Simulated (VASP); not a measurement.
# TeW (P4/nmm) in VASP: single point with PBEsol

Aim: the single point of TeW with PBEsol.

Program: VASP 6.6.1. These are calculated values, not measurements. Logs are shortened: lines on timing, memory, paths and dates and some standing lists are left out, and cuts for length are marked.

### Step 1. The cell of the first run

Symmetry: P4/nmm, No. 129, tetragonal system. Conventional cell: a = 3.862 Å, b = 3.862 Å, c = 6.689 Å, α = 90.00°, β = 90.00°, γ = 90.00°. W (site symmetry -4m2) has 4 W at 2.73 Å and 4 Te at 2.74 Å within 3.6 Å. Within 3.6 Å of Te (site symmetry 4mm) lie 4 W at 2.74 Å.

### Step 2. Single point, PBEsol, collinear spin

Input file INCAR:

```
SYSTEM = TeW
  ALGO = Normal
  EDIFF = 1E-6
  ENCUT = 520
  GGA = PS
  ISIF = 2
  ISMEAR = 0
  ISPIN = 2
  LASPH = .True.
  LCHARG = .True.
  LELF = .True.
  LMAXMIX = 4
  LORBIT = 11
  LREAL = .False.
  LVHAR = .True.
  LWAVE = .False.
  MAGMOM = 0.05 0.05 0 0
  NBANDS = 32
  NELM = 150
  PREC = Accurate
  SIGMA = 0.05
```

Input file KPOINTS:

```
k-points
0
Gamma
  8 8 6
  0 0 0
```

Input file POSCAR:

```
TeW
1.0
    3.8619619243      0.0000000000      0.0000000000
    0.0000000000      3.8619619243      0.0000000000
    0.0000000000      0.0000000000      6.6888268217
W Te
2 2
Direct
    0.0000000000      0.0000000000      0.0000000000
    0.5000000000      0.5000000000      0.0000000000
    0.5000000000      0.0000000000      0.2911259519
    0.0000000000      0.5000000000      0.7088740481
```

Potentials or basis: VASP PAW PBE potentials, release 64 (W_sv, Te).

The run is started by

```console
$ cat potpaw_PBE.64/W_sv/POTCAR potpaw_PBE.64/Te/POTCAR > POTCAR
$ mpirun -np 1 vasp_std > vasp.out
```

OUTCAR:

```text
SYSTEM = TeW
   EDIFF = 1E-6
   ENCUT = 520
   GGA = PS
   ISIF = 2
   ISMEAR = 0
   ISPIN = 2
   LASPH = .True.
   LORBIT = 11
   LREAL = .False.
   NELM = 150
   PREC = Accurate

 ion  position               nearest neighbor table
   1  0.000  0.000  0.000-   2 2.73   2 2.73   2 2.73   2 2.73   4 2.74   4 2.74   3 2.74   3 2.74

   2  0.500  0.500  0.000-   1 2.73   1 2.73   1 2.73   1 2.73   3 2.74   4 2.74   4 2.74   3 2.74

   3  0.500  0.000  0.291-   1 2.74   2 2.74   2 2.74   1 2.74
   4  0.000  0.500  0.709-   1 2.74   2 2.74   1 2.74   2 2.74

  LATTYP: Found a simple tetragonal cell.
 ALAT       =     3.8619619243
 C/A-ratio  =     1.7319763770

  Lattice vectors:

 A1 = (   3.8619619243,   0.0000000000,   0.0000000000)
 A2 = (   0.0000000000,   3.8619619243,   0.0000000000)
 A3 = (   0.0000000000,   0.0000000000,   6.6888268217)

Analysis of symmetry for initial positions (statically):
=====================================================================
 Subroutine PRICEL returns:
 Original cell was already a primitive cell.

 Routine SETGRP: Setting up the symmetry group for a
 simple tetragonal supercell.

 Subroutine GETGRP returns: Found 16 space group operations
 (whereof  8 operations were pure point group operations)
 out of a pool of 16 trial point group operations.

The static configuration has the point symmetry D_2d.
 The point group associated with its full space group is D_4h.

Analysis of symmetry for dynamics (positions and initial velocities):
=====================================================================
 Subroutine PRICEL returns:
 Original cell was already a primitive cell.

 Routine SETGRP: Setting up the symmetry group for a
 simple tetragonal supercell.

 Subroutine GETGRP returns: Found 16 space group operations
 (whereof  8 operations were pure point group operations)
 out of a pool of 16 trial point group operations.

The dynamic configuration has the point symmetry D_2d.
 The point group associated with its full space group is D_4h.

Analysis of structural, dynamic, and magnetic symmetry:
=====================================================================
 Subroutine PRICEL returns:
 Original cell was already a primitive cell.

 Routine SETGRP: Setting up the symmetry group for a
 simple tetragonal supercell.

 Subroutine GETGRP returns: Found 16 space group operations
 (whereof  8 operations were pure point group operations)
[... 134 lines left out ...]
   AEXX    =    0.0000 exact exchange contribution
   IVDW    =     0    specifies the selected vdW correction
   LEPSILON=     F    determine dielectric tensor
   LRPA    =     F    only Hartree local field effects (RPA)
 spin polarized calculation
 Gauss-broadening in eV      SIGMA  =   0.05
  energy-cutoff  :      520.00
  volume of cell :       99.76
 maximum number of plane-waves:      2736
 NGX is ok and might be reduce to    30

 number of electron      40.0000001 magnetization      -0.0000130

 number of electron      40.0000001 magnetization       0.0000331

 Free energy of the ion-electron system (eV)
  ---------------------------------------------------
  ext. energy  EPLUGINS =         0.00000000
  ---------------------------------------------------
  free energy    TOTEN  =       -33.47487154 eV

  energy without entropy =      -33.47223553  energy(sigma->0) =      -33.47355354

 E-fermi :   8.2385     XC(G=0): -10.6243

 val. band max:        8.2265913445   @ k =   0.2500   0.0000   0.0000
 cond. band min:       8.2700664273   @ k =   0.2500   0.0000   0.1667
 fundamental gap:      0.0434750828
 Fermi energy:         8.2384628416

 spin component 1

 k-point     1 :       0.0000    0.0000    0.0000
  band No.  band energies     occupation
      1     -66.3497      1.00000
      2     -66.2259      1.00000
      3     -30.9250      1.00000
      4     -30.9250      1.00000
      5     -30.6913      1.00000
      6     -30.4684      1.00000
[... 829 lines left out ...]
     31      15.2542      0.00000
     32      15.2542      0.00000

 [... further k-points ...]

 spin component 2

 k-point     1 :       0.0000    0.0000    0.0000
  band No.  band energies     occupation
      1     -66.3496      1.00000
      2     -66.2259      1.00000
      3     -30.9250      1.00000
      4     -30.9250      1.00000
      5     -30.6912      1.00000
      6     -30.4684      1.00000
[... 829 lines left out ...]
     31      15.2542      0.00000
     32      15.2542      0.00000

 [... further k-points ...]

------------------------ aborting loop because EDIFF is reached ----------------------------------------

  FORCE on cell =-STRESS in cart. coord.  units (eV):
  Direction    XX          YY          ZZ          XY          YZ          ZX
  --------------------------------------------------------------------------------------
  -------------------------------------------------------------------------------------
  Total        0.1548626      0.1548626      0.1677624      0.0000000      0.0000000      0.0000000
  in kB        2.4870875      2.4870875      2.6942582      0.0000000      0.0000000      0.0000000
  external PRESSURE =       2.5561444 kB  Pullay stress =       0.0000000 kB

 VOLUME and BASIS-vectors are now :
 -----------------------------------------------------------------------------
  energy-cutoff  :      520.00
  volume of cell :       99.76
      direct lattice vectors                 reciprocal lattice vectors
     3.861961924  0.000000000  0.000000000     0.258935748  0.000000000  0.000000000
     0.000000000  3.861961924  0.000000000     0.000000000  0.258935748  0.000000000
     0.000000000  0.000000000  6.688826822     0.000000000  0.000000000  0.149503048

 POSITION                                       TOTAL-FORCE (eV/Angst)
 -----------------------------------------------------------------------------------
      0.00000      0.00000      0.00000        -0.000000     -0.000000      0.000000
      1.93098      1.93098      0.00000        -0.000000      0.000000      0.000000
      1.93098      0.00000      1.94729         0.000000     -0.000000      0.049108
      0.00000      1.93098      4.74154        -0.000000      0.000000     -0.049108
 -----------------------------------------------------------------------------------
    total drift:                                0.000000      0.000000      0.000000

  FREE ENERGIE OF THE ION-ELECTRON SYSTEM (eV)
  ---------------------------------------------------
  free  energy   TOTEN  =       -33.4748715432 eV

  energy  without entropy=      -33.4722355339  energy(sigma->0) =      -33.47355354

 total charge

# of ion       s       p       d       tot
------------------------------------------
    1        2.358   6.267   3.462  12.086
    2        2.358   6.267   3.462  12.086
    3        1.375   1.985   0.078   3.438
    4        1.375   1.985   0.078   3.438
--------------------------------------------------
tot          7.466  16.504   7.079  31.049

 magnetization (x)

# of ion       s       p       d       tot
------------------------------------------
    1       -0.000   0.000  -0.000  -0.000
    2       -0.000   0.000  -0.000  -0.000
    3        0.000  -0.000   0.000   0.000
    4        0.000  -0.000   0.000   0.000
--------------------------------------------------
tot          0.000   0.000  -0.000  -0.000
```

stdout:

```text
POSCAR found type information on POSCAR W Te
 POSCAR found :  2 types and       4 ions
 scaLAPACK will be used
 -----------------------------------------------------------------------------
|                                                                             |
|                                                                             |
|     You enforced a specific xc type in the INCAR file but a different       |
|     I HOPE YOU KNOW WHAT YOU ARE DOING!                                     |
|                                                                             |
 -----------------------------------------------------------------------------

 LDA part: xc-table for (Slater+PW92), standard interpolation
 POSCAR, INCAR and KPOINTS ok, starting setup
 FFT: planning ... GRIDC
 FFT: planning ... GRID_SOFT
 FFT: planning ... GRID
 WAVECAR not read
 entering main loop
```

Run time: 5.3 min. Hardware: 1 thread of Intel Xeon (Emerald Rapids), shared host; peak memory 0.43 GiB.

What came out:

```yaml
Free_energy: -33.4749 eV
Pressure: 0.3 GPa
Largest_force: 0.049 eV/Å
Band_gap_on_the_k_mesh: zero (filled and empty bands overlap)
Net_moment: 0.00 μB per cell
Valence_electrons_inside_the_program's_atomic_spheres: W 12.09; Te 3.44
```

Forces in eV/Å, atoms in the order of the input:
```
W    0.000  0.000  0.000
W    0.000  0.000  0.000
Te   0.000  0.000  0.049
Te   0.000  0.000 -0.049
```

Levels at points of the mesh, in eV from the Fermi level:
Spin up:
```tsv
k point	band 18	band 19	band 20	band 21	band 22	band 23
(0.00, 0.00, 0.00)	-2.62	-1.04	-0.92	1.34	1.46	1.46
(0.50, 0.00, 0.00)	-1.86	-1.34	-1.34	-0.25	-0.25	0.41
(0.50, 0.50, 0.00)	-3.50	-1.76	-1.76	0.20	0.20	1.45
(0.00, 0.00, 0.50)	-2.08	-1.71	-0.82	1.37	1.37	1.68
(0.50, 0.00, 0.50)	-2.17	-1.35	-1.35	-0.25	-0.25	1.13
(0.50, 0.50, 0.50)	-3.21	-2.28	-2.28	0.08	0.08	1.69
```
Spin down:
| k point | band 16 | band 17 | band 18 | band 19 | band 20 | band 21 | band 22 | band 23 | band 24 | band 25 |
| --- | --- | --- | --- | --- | --- | --- | --- | --- | --- | --- |
| (0.00, 0.00, 0.00) | -2.79 | -2.62 | -2.62 | -1.04 | -0.92 | 1.34 | 1.46 | 1.46 | 2.60 | 2.60 |
| (0.50, 0.00, 0.00) | -3.40 | -1.86 | -1.86 | -1.34 | -1.34 | -0.25 | -0.25 | 0.41 | 0.41 | 1.77 |
| (0.50, 0.50, 0.00) | -3.76 | -3.50 | -3.50 | -1.76 | -1.76 | 0.20 | 0.20 | 1.45 | 1.45 | 1.69 |
| (0.00, 0.00, 0.50) | -2.47 | -2.08 | -2.08 | -1.71 | -0.82 | 1.37 | 1.37 | 1.68 | 1.68 | 2.50 |
| (0.50, 0.00, 0.50) | -3.42 | -2.17 | -2.17 | -1.35 | -1.35 | -0.25 | -0.25 | 1.13 | 1.13 | 1.97 |
| (0.50, 0.50, 0.50) | -4.36 | -3.21 | -3.21 | -2.28 | -2.28 | 0.08 | 0.08 | 1.69 | 1.69 | 3.68 |

Caveat: the PAW data sets were made with another functional, which shifts forces and pressure a little; spin-orbit coupling is left out, which moves the levels of the heavy elements.

The gap in the log of VASP goes by the Fermi energy; the results here count the filled bands.